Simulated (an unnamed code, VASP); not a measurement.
**Two plane-wave programs on Nb2PdSe5**

```
Nb Pd Se
1.0
    -2.33107    2.33107    8.44344
     2.33107   -2.33107    8.44344
     2.33107    2.33107   -8.44344
Nb Pd Se
2 1 5
Direct
  0.74669 0.74669 0.00000
  0.25331 0.25331 0.00000
  0.00000 0.00000 0.00000
  0.50000 0.50000 0.00000
  0.85518 0.35518 0.50000
  0.35518 0.85518 0.50000
  0.14482 0.64482 0.50000
  0.64482 0.14482 0.50000
```

Change from the starting cell: species swapped into the YAl2Pd5 type (I4/mmm, No. 139).

Alike in both runs: task relaxation of cell and atoms; functional PBE; k mesh 4 × 4 × 4; occupations gaussian, width 0.15 eV; no spin polarisation.

```csv
,VASP,unnamed code
version,VASP 6.6.1,unnamed code
potentials or method,"VASP PAW PBE potentials, release 64 (Nb_sv, Pd, Se), cutoff 600 eV","scalar-relativistic, plane waves, PAW"
valence electrons in the cell,66,124
```

```csv
,VASP,unnamed code,unnamed code less VASP
"gap on the k mesh at the Fermi level, each at its own relaxed structure (eV)",none,none,-
relaxed volume (Å³/atom),18.42,18.39,-0.034
relaxed length of the cell vector where the two differ most in proportion (Å),7.557,7.533,-0.0248
```

A gap of «none» marks a metal or a gap that the smearing closes. VASP's potentials hold 66 valence electrons a cell and the unnamed code's 124, so a difference there can come from the potentials and not from the codes.

The k mesh is coarse, so the values compare programs but aren't converged. Noted on VASP's run: the volume moved by over 15 %.

Run times:

- unnamed code: 74 s of wall time on 1 thread of an Intel Xeon Platinum 8375C (Ice Lake), started by `dft run input.yaml --threads 1 --pin off --max-ram 2560MiB --backend cpu --events-out ev --progress --plain --runs-dir out`.

Each run was timed once on a shared host, so it is rough. The unnamed code's time covers its whole relaxation, of 7 steps. The unnamed code was a development build. These times show the scale of the cost.
